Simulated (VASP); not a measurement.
# Cu5Ni: relaxation of cell and atoms with PBE

Cu5Ni:

```xyz
6
Lattice="2.5650 0.0000 0.0000 -1.2825 2.2214 0.0000 0.0000 0.0000 12.3508" Properties=species:S:1:pos:R:3 pbc="T T T"
Cu    0.0000    1.4809   10.3217
Cu    1.2825    0.7405    8.2389
Cu    0.0000    0.0000    6.1754
Cu    0.0000    1.4809    4.1119
Cu    1.2825    0.7405    2.0292
Ni    0.0000    0.0000    0.0000
```

```json
{
  "Program": "VASP 6.6.1",
  "Task": "relaxation of cell and atoms",
  "Functional": "PBE",
  "Potentials or basis": "VASP PAW PBE potentials, release 64 (Cu, Ni)",
  "Cutoff": "600 eV",
  "k mesh": "18 × 18 × 4",
  "Occupations": "gaussian, width 0.1 eV",
  "Spin": "no spin polarisation",
  "Dipole correction": "no",
  "Further INCAR settings": "ALGO = Normal; EDIFF = 1e-07; IBRION = 2; EDIFFG = -0.01; NSW = 100; ISIF = 3"
}
```

```yaml
Relaxed_volume: 11.77 Å³/atom
Relaxed_cell: a = 2.554 Å, b = 2.554 Å, c = 12.502 Å, α = 90.00°, β = 90.00°, γ = 120.00°
Space_group_after_relaxing_to_0.1_Å: P-3m1 (No. 164)
Energy_gained_by_relaxing: 1.5 meV/atom
Ionic_steps: 13
Pressure_after_relaxing: 0.0 GPa
Largest_force_after_relaxing: 0.007 eV/Å
Band_gap_on_the_k_mesh: zero (an odd number of electrons rules out a gap without spin polarisation)
```

Forces on the atoms (eV/Å):
```
Cu   0.000  0.000  0.001
Cu   0.000  0.000  0.007
Cu   0.000  0.000  0.000
Cu   0.000  0.000 -0.007
Cu   0.000  0.000 -0.001
Ni   0.000  0.000  0.000
```

Stress tensor (GPa, compression positive):
```
-0.10  0.00  0.00
 0.00 -0.10  0.00
 0.00  0.00  0.05
```

The path:
```tsv
step	energy change (eV)	largest force (eV/Å)	pressure (GPa)	volume (Å³)
1	0.0000	0.0734	0.51	70.37
2	-0.0069	0.0443	-0.32	70.75
3	-0.0074	0.0363	-0.68	70.92
4	-0.0084	0.0271	0.28	70.46
5	-0.0085	0.0296	0.07	70.58
6	-0.0085	0.0300	-0.03	70.60
7	-0.0085	0.0296	-0.01	70.59
8	-0.0086	0.0214	0.02	70.58
9	-0.0087	0.0150	0.05	70.56
10	-0.0086	0.0148	0.15	70.53
11	-0.0088	0.0121	0.11	70.55
12	-0.0088	0.0034	-0.14	70.66
13	-0.0088	0.0071	-0.05	70.61
```

Final structure:
```
Cu Ni
1.0
     2.55384    0.00000    0.00000
    -1.27692    2.21169    0.00000
     0.00000    0.00000   12.50172
Cu Ni
5 1
Direct
  0.33333 0.66667 0.83629
  0.66667 0.33333 0.66803
  0.00000 0.00000 0.50000
  0.33333 0.66667 0.33197
  0.66667 0.33333 0.16371
  0.00000 0.00000 0.00000
```

Levels at points of the mesh, in eV from the Fermi level:
```tsv
k point	band 30	band 31	band 32	band 33	band 34	band 35	band 36	band 37
(0.00, 0.00, 0.00)	-1.71	-1.71	-1.29	-1.29	-0.75	-0.37	-0.37	4.12
(0.50, 0.00, 0.00)	-0.55	0.06	0.67	0.80	1.38	1.76	1.87	4.05
(0.00, 0.00, 0.50)	-1.66	-1.63	-1.57	-1.29	-1.29	-0.37	-0.37	5.44
(0.50, 0.00, 0.50)	-0.05	0.02	0.06	1.11	1.27	1.81	1.84	4.13
```

It took 34 min on 1 thread of Intel(R) Xeon(R) 6975P-C (Granite Rapids) (shared host), peak memory 0.49 GiB.

Spin polarisation is off, so any magnetic state and its effect on volume and gap are missing.
